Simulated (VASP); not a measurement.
# SiTe2S6 (Fm-3m) in VASP: a series of runs

The runs below take SiTe2S6 through single point, with PBE.

Program: VASP 6.6.1. These are calculated values, not measurements. Logs are shortened: lines on timing, memory, paths and dates and some standing lists are left out, and cuts for length are marked.

## Step 1: The cell of the first run

It takes space group Fm-3m (No. 225, cubic). The conventional cell has a = 8.856 Å, b = 8.856 Å, c = 8.856 Å, α = 90.00°, β = 90.00°, γ = 90.00°. Within 2.9 Å of Si (site symmetry m-3m) lie 6 S at 2.23 Å. Te (site symmetry -43m) has 12 S at 3.13 Å and 4 Si at 3.83 Å within 4.1 Å. S (site symmetry 4mm) has 1 Si at 2.23 Å within 2.9 Å.

The cell was generated, and may not be a known phase.

## Step 2: Single point, PBE

The input, INCAR:

```
SYSTEM = SiTe2S6
PREC     = Accurate       ! precision mode
ENCUT    = 500            ! plane-wave cutoff, eV
EDIFF    = 1E-6           ! SCF threshold, eV
ISMEAR   = 0              ! smearing method
SIGMA    = 0.1            ! smearing width, eV
LREAL    = .False.        ! projectors in reciprocal space
LASPH    = .True.         ! aspherical terms in the spheres
NELM     = 120            ! most SCF steps
ALGO     = Normal         ! electronic algorithm
ISIF     = 2              ! what is computed and relaxed
LWAVE    = .False.        ! write WAVECAR
LCHARG   = .False.        ! write CHGCAR
GGA      = PE             ! functional
NBANDS   = 36             ! bands
GGA_COMPAT= .False.
```

The input, KPOINTS:

```
regular mesh
0
Gamma
  4 4 4
  0 0 0
```

The input, POSCAR:

```
SiTe2S6
1.0
    0.0000000000      4.4280299666      4.4280299666
    4.4280299666      0.0000000000      4.4280299666
    4.4280299666      4.4280299666      0.0000000000
Si Te S
1 2 6
Direct
    0.0000000000      0.0000000000      0.0000000000
    0.2500000000      0.2500000000      0.2500000000
    0.7500000000      0.7500000000      0.7500000000
    0.7485397514      0.2514602486      0.2514602486
    0.2514602486      0.7485397514      0.2514602486
    0.2514602486      0.7485397514      0.7485397514
    0.7485397514      0.2514602486      0.7485397514
    0.2514602486      0.2514602486      0.7485397514
    0.7485397514      0.7485397514      0.2514602486
```

Potentials or basis: VASP PAW PBE potentials, release 64 (Si, Te, S).

Run with:

```sh
> cat potpaw_PBE.64/Si/POTCAR potpaw_PBE.64/Te/POTCAR potpaw_PBE.64/S/POTCAR > POTCAR
> mpirun -np 1 vasp_std > vasp.out
```

OUTCAR:

```text
SYSTEM = SiTe2S6
   PREC = Accurate
   ENCUT = 500
   EDIFF = 1E-6
   ISMEAR = 0
   LREAL = .False.
   LASPH = .True.
   NELM = 120
   ISIF = 2
   GGA = PE

 ion  position               nearest neighbor table
   1  0.000  0.000  0.000-   4 2.23   5 2.23   6 2.23   7 2.23   8 2.23   9 2.23
   2  0.250  0.250  0.250-   4 3.13   5 3.13   8 3.13   6 3.13   7 3.13   8 3.13   5 3.13   6 3.13
                             9 3.13   4 3.13   7 3.13   9 3.13
   3  0.750  0.750  0.750-   5 3.13   6 3.13   8 3.13   4 3.13   7 3.13   8 3.13   4 3.13   5 3.13
                             9 3.13   6 3.13   7 3.13   9 3.13
   4  0.749  0.251  0.251-   1 2.23   2 3.13   2 3.13   3 3.13   3 3.13
   5  0.251  0.749  0.251-   1 2.23   2 3.13   2 3.13   3 3.13   3 3.13
   6  0.251  0.749  0.749-   1 2.23   2 3.13   2 3.13   3 3.13   3 3.13
   7  0.749  0.251  0.749-   1 2.23   2 3.13   2 3.13   3 3.13   3 3.13
   8  0.251  0.251  0.749-   1 2.23   2 3.13   2 3.13   3 3.13   3 3.13
   9  0.749  0.749  0.251-   1 2.23   2 3.13   2 3.13   3 3.13   3 3.13

  LATTYP: Found a face centered cubic cell.
 ALAT       =     8.8560599332

  Lattice vectors:

 A1 = (   0.0000000000,   4.4280299666,   4.4280299666)
 A2 = (   4.4280299666,   0.0000000000,   4.4280299666)
 A3 = (   4.4280299666,   4.4280299666,   0.0000000000)

Analysis of symmetry for initial positions (statically):
=====================================================================
 Subroutine PRICEL returns:
 Original cell was already a primitive cell.

 Routine SETGRP: Setting up the symmetry group for a
 face centered cubic supercell.

 Subroutine GETGRP returns: Found 48 space group operations
 (whereof 48 operations were pure point group operations)
 out of a pool of 48 trial point group operations.

The static configuration has the point symmetry O_h .

Analysis of symmetry for dynamics (positions and initial velocities):
=====================================================================
 Subroutine PRICEL returns:
 Original cell was already a primitive cell.

 Routine SETGRP: Setting up the symmetry group for a
 face centered cubic supercell.

 Subroutine GETGRP returns: Found 48 space group operations
 (whereof 48 operations were pure point group operations)
 out of a pool of 48 trial point group operations.

The dynamic configuration has the point symmetry O_h .

 Subroutine INISYM returns: Found 48 space group operations
 (whereof 48 operations are pure point group operations),
 and found     1 'primitive' translations

----------------------------------------------------------------------------------------

                                     Primitive cell

  volume of cell :     173.6447

  direct lattice vectors                    reciprocal lattice vectors
     0.000000000  4.428029967  4.428029967    -0.112917032  0.112917032  0.112917032
     4.428029967  0.000000000  4.428029967     0.112917032 -0.112917032  0.112917032
     4.428029967  4.428029967  0.000000000     0.112917032  0.112917032 -0.112917032

  length of vectors
     6.262180033  6.262180033  6.262180033     0.195578036  0.195578036  0.195578036

  position of ions in fractional coordinates (direct lattice)
     0.000000000  0.000000000  0.000000000
     0.250000000  0.250000000  0.250000000
     0.750000000  0.750000000  0.750000000
     0.748539751  0.251460249  0.251460249
     0.251460249  0.748539751  0.251460249
     0.251460249  0.748539751  0.748539751
     0.748539751  0.251460249  0.748539751
     0.251460249  0.251460249  0.748539751
     0.748539751  0.748539751  0.251460249

  ion indices of the primitive-cell ions
   primitive index   ion index
                 1           1
                 2           2
                 3           3
                 4           4
                 5           5
                 6           6
                 7           7
                 8           8
                 9           9

----------------------------------------------------------------------------------------

 KPOINTS: regular mesh

Automatic generation of k-mesh.
 Grid dimensions read from file:
 generate k-points for:    4    4    4

 Generating k-lattice:

  Cartesian coordinates                     Fractional coordinates (reciprocal lattice)
    -0.028229258  0.028229258  0.028229258     0.250000000  0.000000000  0.000000000
     0.028229258 -0.028229258  0.028229258     0.000000000  0.250000000  0.000000000
     0.028229258  0.028229258 -0.028229258     0.000000000  0.000000000  0.250000000

  Length of vectors
     0.048894509  0.048894509  0.048894509

  Shift w.r.t. Gamma in fractional coordinates (k-lattice)
     0.000000000  0.000000000  0.000000000

 Subroutine IBZKPT returns following result:
 ===========================================

 Found      8 irreducible k-points:

 Following reciprocal coordinates:
            Coordinates               Weight
  0.000000  0.000000  0.000000      1.000000
  0.250000  0.000000  0.000000      8.000000
  0.500000  0.000000  0.000000      4.000000
  0.250000  0.250000  0.000000      6.000000
  0.500000  0.250000  0.000000     24.000000
 -0.250000  0.250000  0.000000     12.000000
  0.500000  0.500000  0.000000      3.000000
 -0.250000  0.500000  0.250000      6.000000
   k-points           NKPTS =      8   k-points in BZ     NKDIM =      8   number of bands    NBANDS=     36
   number of dos      NEDOS =    301   number of ions     NIONS =      9
   total plane-waves  NPLWV = 110592
   dimension x,y,z NGX =    48 NGY =   48 NGZ =   48
   dimension x,y,z NGXF=    96 NGYF=   96 NGZF=   96
   ions per type =               1   2   6
   NGX,Y,Z   is equivalent  to a cutoff of  12.74, 12.74, 12.74 a.u.
   NGXF,Y,Z  is equivalent  to a cutoff of  25.49, 25.49, 25.49 a.u.
 SYSTEM =  SiTe2S6
   PREC   = accura    normal or accurate (medium, high low for compatibility)
   ISTART =      0    job   : 0-new  1-cont  2-samecut
   ICHARG =      2    charge: 1-file 2-atom 10-const
   ISPIN  =      1    spin polarized calculation?
   LNONCOLLINEAR =      F non collinear calculations
   LSORBIT =      F    spin-orbit coupling
   LASPH  =      T    aspherical Exc in radial PAW
   ENCUT  =  500.0 eV  36.75 Ry    6.06 a.u.  11.42 11.42 11.42*2*pi/ulx,y,z
   NELM   =    120;   NELMIN=  2; NELMDL= -5     # of ELM steps
   EDIFF  = 0.1E-05   stopping-criterion for ELM
   LREAL  =      F    real-space projection
   EDIFFG = 0.1E-04   stopping-criterion for IOM
   NSW    =      0    number of steps for IOM
   IBRION =     -1    ionic relax: 0-MD 1-quasi-New 2-CG
   NFREE  =      0    steps in history (QN), initial steepest desc. (CG)
   ISIF   =      2    stress and relaxation
   ISYM   =      2    0-nonsym 1-usesym 2-fastsym
   POTIM  = 0.5000    time-step for ionic-motion
   TEBEG  =    0.0;   TEEND  =   0.0 temperature during run
   PSTRESS=    0.0 pullay stress
   NELECT =      52.0000    total number of electrons
   NUPDOWN=      -1.0000    fix difference up-down
   EMIN   =  10.00;   EMAX   =-10.00  energy-range for DOS
   EFERMI =   0.00;   METHOD = LEGACY
   ISMEAR =     0;   SIGMA  =   0.10  broadening in eV -4-tet -1-fermi 0-gaus
   EFERMI_NEDOS =   21; number of points for ismear=-14 and -15
   IALGO  =     38    algorithm
   IMIX   =      4    mixing-type and parameters
     AMIX     =   0.40;   BMIX     =  1.00
     AMIX_MAG =   1.60;   BMIX_MAG =  1.00
  volume/ion in A,a.u.               =      19.29       130.20
  Fermi-wavevector in a.u.,A,eV,Ry     =   1.095272  2.069764 16.321837  1.199621
  Thomas-Fermi vector in A             =   2.231593
   LORBIT       =      0    0 simple, 1 ext, 2 COOP (PROOUT), +10 PAW based schemes
   GGA     = PE    functional components
   LHFCALC =     F    Hartree Fock is set to
   AEXX    =    0.0000 exact exchange contribution
   IVDW    =     0    specifies the selected vdW correction
   LEPSILON=     F    determine dielectric tensor
   LRPA    =     F    only Hartree local field effects (RPA)
 non-spin polarized calculation
 Gauss-broadening in eV      SIGMA  =   0.10
  energy-cutoff  :      500.00
  volume of cell :      173.64
 maximum number of plane-waves:      4477
 NGX is ok and might be reduce to    48

 number of electron      51.9999994 magnetization

 Free energy of the ion-electron system (eV)
  ---------------------------------------------------
  ext. energy  EPLUGINS =         0.00000000
  ---------------------------------------------------
  free energy    TOTEN  =       -33.12823574 eV

  energy without entropy =      -33.08231805  energy(sigma->0) =      -33.10527689

 E-fermi :   6.7504     XC(G=0): -10.4828

 val. band max:        6.7367265361   @ k =  -0.2500   0.2500   0.0000
 cond. band min:       6.7790217548   @ k =   0.5000   0.2500   0.0000
 fundamental gap:      0.0422952186
 Fermi energy:         6.7504314119

 k-point     1 :       0.0000    0.0000    0.0000
  band No.  band energies     occupation
      1      -8.5463      2.00000
      2      -5.6416      2.00000
      3      -5.6416      2.00000
      4      -5.6416      2.00000
      5      -4.4969      2.00000
      6      -4.4969      2.00000
[... 28 lines left out ...]
     35      11.6112      0.00000
     36      12.0224      0.00000

 k-point     2 :       0.2500    0.0000    0.0000
  band No.  band energies     occupation
      1      -8.2948      2.00000
      2      -6.2295      2.00000
      3      -5.5582      2.00000
      4      -5.5582      2.00000
      5      -4.7152      2.00000
      6      -4.7152      2.00000
[... 28 lines left out ...]
     35      12.1582      0.00000
     36      12.4058      0.00000
[... 193 lines left out ...]
     35      13.5776      0.00000
     36      13.5781      0.00000

 k-point     8 :      -0.2500    0.5000    0.2500
  band No.  band energies     occupation
      1      -7.5451      2.00000
      2      -6.3372      2.00000
      3      -6.3372      2.00000
      4      -6.3321      2.00000
      5      -4.9458      2.00000
      6      -4.7825      2.00000
[... 28 lines left out ...]
     35      13.8439      0.00000
     36      13.8439      0.00000

------------------------ aborting loop because EDIFF is reached ----------------------------------------

  FORCE on cell =-STRESS in cart. coord.  units (eV):
  Direction    XX          YY          ZZ          XY          YZ          ZX
  --------------------------------------------------------------------------------------
  -------------------------------------------------------------------------------------
  Total       -0.2164030     -0.2164030     -0.2164030      0.0000000     -0.0000000      0.0000000
  in kB       -1.9966974     -1.9966974     -1.9966974      0.0000000     -0.0000000      0.0000000
  external PRESSURE =      -1.9966974 kB  Pullay stress =       0.0000000 kB

 VOLUME and BASIS-vectors are now :
 -----------------------------------------------------------------------------
  energy-cutoff  :      500.00
  volume of cell :      173.64
      direct lattice vectors                 reciprocal lattice vectors
     0.000000000  4.428029967  4.428029967    -0.112917032  0.112917032  0.112917032
     4.428029967  0.000000000  4.428029967     0.112917032 -0.112917032  0.112917032
     4.428029967  4.428029967  0.000000000     0.112917032  0.112917032 -0.112917032

 POSITION                                       TOTAL-FORCE (eV/Angst)
 -----------------------------------------------------------------------------------
      0.00000      0.00000      0.00000        -0.000000      0.000000      0.000000
      2.21401      2.21401      2.21401        -0.000000      0.000000     -0.000000
      6.64204      6.64204      6.64204         0.000000      0.000000      0.000000
      2.22695      4.42803      4.42803        -0.020707      0.000000      0.000000
      4.42803      2.22695      4.42803        -0.000000     -0.020707      0.000000
      6.62911      4.42803      4.42803         0.020707      0.000000      0.000000
      4.42803      6.62911      4.42803        -0.000000      0.020707      0.000000
      4.42803      4.42803      2.22695        -0.000000      0.000000     -0.020707
      4.42803      4.42803      6.62911        -0.000000      0.000000      0.020707
 -----------------------------------------------------------------------------------
    total drift:                               -0.000000     -0.000000      0.000000

  FREE ENERGIE OF THE ION-ELECTRON SYSTEM (eV)
  ---------------------------------------------------
  free  energy   TOTEN  =       -33.1282357374 eV

  energy  without entropy=      -33.0823180466  energy(sigma->0) =      -33.10527689
```

It took 30 s on 1 thread of Intel Xeon 6975P-C (Granite Rapids), shared host; peak memory 0.33 GiB.

What came out:

```yaml
Free_energy: -33.1282 eV
Pressure: -0.2 GPa
Largest_force: 0.021 eV/Å
Band_gap_on_the_k_mesh: zero (bands 26 and 27 overlap by 1.03 eV)
```

Forces in eV/Å, atoms in the order of the input:
```
Si   0.000  0.000  0.000
Te   0.000  0.000  0.000
Te   0.000  0.000  0.000
S   -0.021  0.000  0.000
S    0.000 -0.021  0.000
S    0.021  0.000  0.000
S    0.000  0.021  0.000
S    0.000  0.000 -0.021
S    0.000  0.000  0.021
```

Caveat: spin-orbit coupling is left out, which moves the levels of the heavy elements.

## Step 3: Single point, PBE

This run uses another cell than the first one, of 22.12 Å³/atom.

The input, INCAR:

```
PREC = Accurate
ENCUT = 500
EDIFF = 1E-6
ISMEAR = 0
SIGMA = 0.1
LREAL = False
LASPH = True
NELM = 120
ALGO = Normal
ISIF = 2
LWAVE = False
LCHARG = False
GGA = PE
NBANDS = 36
GGA_COMPAT = False
```

The input, KPOINTS:

```
regular mesh
0
Gamma
  4 4 4
```

The input, POSCAR:

```
SiTe2S6
1.0
    0.0000000000      4.6345096000      4.6345096000
    4.6345096000      0.0000000000      4.6345096000
    4.6345096000      4.6345096000      0.0000000000
Si Te S
1 2 6
Direct
    0.0000000000      0.0000000000      0.0000000000
    0.2500000000      0.2500000000      0.2500000000
    0.7500000000      0.7500000000      0.7500000000
    0.7650000000      0.2350000000      0.2350000000
    0.2350000000      0.7650000000      0.2350000000
    0.2350000000      0.7650000000      0.7650000000
    0.7650000000      0.2350000000      0.7650000000
    0.2350000000      0.2350000000      0.7650000000
    0.7650000000      0.7650000000      0.2350000000
```

Potentials or basis: VASP PAW PBE potentials, release 64 (Si, Te, S).

Run with:

```sh
> cat potpaw_PBE.64/Si/POTCAR potpaw_PBE.64/Te/POTCAR potpaw_PBE.64/S/POTCAR > POTCAR
> mpirun -np 1 vasp_std > vasp.out
```

It took 29 s on 1 thread of Intel Xeon 6975P-C (Granite Rapids), shared host; peak memory 0.33 GiB.

Results (log left out):

- Free energy: -32.4329 eV
- Pressure: -2.6 GPa
- Largest force: 0.924 eV/Å
- Band gap on the k mesh: zero (bands 26 and 27 overlap by 1.15 eV)

Forces on the atoms (eV/Å):
```
Si   0.000  0.000  0.000
Te   0.000  0.000  0.000
Te   0.000  0.000  0.000
S    0.924  0.000  0.000
S    0.000  0.924  0.000
S   -0.924  0.000  0.000
S    0.000 -0.924  0.000
S    0.000  0.000  0.924
S    0.000  0.000 -0.924
```

Levels at points of the mesh, in eV from the Fermi level:
```tsv
k point	band 24	band 25	band 26	band 27	band 28	band 29
(0.00, 0.00, 0.00)	0.55	0.55	0.55	1.47	1.47	1.47
(0.50, 0.00, 0.00)	-0.66	-0.65	-0.31	-0.31	-0.03	1.30
(0.50, 0.50, 0.00)	-1.08	-0.78	-0.78	-0.60	0.50	0.76
```

Caveat: spin-orbit coupling is left out, which moves the levels of the heavy elements.

## Step 4: Single point, PBE

This run uses another cell than the first one, of 19.33 Å³/atom.

The input, INCAR:

```
SYSTEM = SiTe2S6
PREC = Accurate
ENCUT = 500
EDIFF = 1E-6
ISMEAR = 0
SIGMA = 0.1
LREAL = .FALSE.
LASPH = .TRUE.
NELM = 120
ALGO = Normal
ISIF = 2
LWAVE = .FALSE.
LCHARG = .TRUE.
GGA = PE
LELF = .TRUE.
LVHAR = .TRUE.
NBANDS = 36
GGA_COMPAT = .FALSE.
```

The input, KPOINTS:

```
regular mesh
0
G
  8 8 8
  0 0 0
```

The input, POSCAR:

```
SiTe2S6
1.0
    0.0000000000      4.4311029283      4.4311029283
    4.4311029283      0.0000000000      4.4311029283
    4.4311029283      4.4311029283      0.0000000000
Si Te S
1 2 6
Direct
    0.0000000000      0.0000000000      0.0000000000
    0.2500000000      0.2500000000      0.2500000000
    0.7500000000      0.7500000000      0.7500000000
    0.7486185621      0.2513814379      0.2513814379
    0.2513814379      0.7486185621      0.2513814379
    0.2513814379      0.7486185621      0.7486185621
    0.7486185621      0.2513814379      0.7486185621
    0.2513814379      0.2513814379      0.7486185621
    0.7486185621      0.7486185621      0.2513814379
```

Run with:

```sh
> cat potpaw_PBE.64/Si/POTCAR potpaw_PBE.64/Te/POTCAR potpaw_PBE.64/S/POTCAR > POTCAR
> mpirun -np 1 vasp_std > vasp.out
```

It took 84 s on 1 thread of Intel Xeon 6975P-C (Granite Rapids), shared host; peak memory 0.4 GiB.

It converged, with:

- Free energy: -33.0388 eV
- Pressure: -0.2 GPa
- Largest force: 0.009 eV/Å
- Band gap on the k mesh: zero (bands 26 and 27 overlap by 1.07 eV)

Forces on the atoms (eV/Å):
```
Si   0.000  0.000  0.000
Te   0.000  0.000  0.000
Te   0.000  0.000  0.000
S   -0.009  0.000  0.000
S    0.000 -0.009  0.000
S    0.009  0.000  0.000
S    0.000  0.009  0.000
S    0.000  0.000 -0.009
S    0.000  0.000  0.009
```

Levels at points of the mesh, in eV from the Fermi level:
```csv
k point,band 24,band 25,band 26,band 27,band 28,band 29
"(0.00, 0.00, 0.00)",0.75,0.75,0.75,2.04,2.38,2.38
"(0.50, 0.00, 0.00)",-0.61,-0.37,-0.25,-0.23,-0.23,1.94
"(0.50, 0.50, 0.00)",-1.18,-0.59,-0.59,-0.27,0.69,1.01
```

Caveat: spin-orbit coupling is left out, which moves the levels of the heavy elements.

## Step 5: Summary

| cell | k mesh | gap on the mesh (eV) | pressure (GPa) | largest force (eV/Å) |
| --- | --- | --- | --- | --- |
| a = 6.262 Å, angles 60.0°, 9 atoms, atomic positions A | 4 × 4 × 4 | none | -0.2 | 0.02 |
| a = 6.554 Å, angles 60.0°, 9 atoms, atomic positions B | 4 × 4 × 4 | none | -2.6 | 0.92 |
| a = 6.267 Å, angles 60.0°, 9 atoms, atomic positions C | 8 × 8 × 8 | none | -0.2 | 0.01 |

Alike in all rows: task single point; level PBE; potentials or basis VASP PAW PBE potentials, release 64 (Si, Te, S); no spin polarisation; cutoff (eV) 500; smearing gaussian 0.1 eV.

Caveats: spin-orbit coupling is left out, which moves the levels of the heavy elements.

Absolute energies hang on the potentials; compare differences alone.

The gap in the log of VASP goes by the Fermi energy; the results here count the filled bands.